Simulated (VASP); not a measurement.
The system is SiC.

```
Si C
1.0
     3.11617    0.00000    0.00000
    -1.55808    2.69868    0.00000
     0.00000    0.00000   10.20317
Si C
4 4
Direct
  0.00000 0.00000 0.18789
  0.00000 0.00000 0.68789
  0.33333 0.66667 0.43784
  0.66667 0.33333 0.93784
  0.00000 0.00000 0.00046
  0.00000 0.00000 0.50046
  0.33333 0.66667 0.24980
  0.66667 0.33333 0.74980
```

Base run:

```yaml
Program: VASP 6.6.1
Functional: revPBE
Dispersion: D3(BJ)
Potentials_or_basis: VASP PAW PBE potentials, release 64 (Si, C)
Cutoff: 520 eV
k_mesh: 10 × 10 × 3
Occupations: fermi-dirac, width 0.05 eV
Spin: no spin polarisation
```

Its results: band gap on the k mesh 2.23 eV (least direct gap 3.33 eV); pressure -11.2 GPa; largest force 0.006 eV/Å.

Question: The run is repeated on the same cell with these changes: functional from revPBE to PBE. What comes out?

Answer: Band gap on the k mesh 2.22 eV (least direct gap 3.33 eV); pressure -8.8 GPa; largest force 0.008 eV/Å.

Caveats: the cell stands under tension; the PAW data sets were made with another functional, which shifts forces and pressure a little (at least some runs).

A k mesh can miss the band edges.

Wall-clock times with 8 atoms in the input: PBE+D3(BJ) single point, 40 s; revPBE+D3(BJ) single point, 43 s. They ran on one MPI rank of Intel Xeon Platinum 8375C (Ice Lake). Launch command: `mpirun -np 1 vasp_std > vasp.out`. The times give a sense of scale, and aren't a controlled comparison. The hosts were shared with other jobs, which can slow a run.
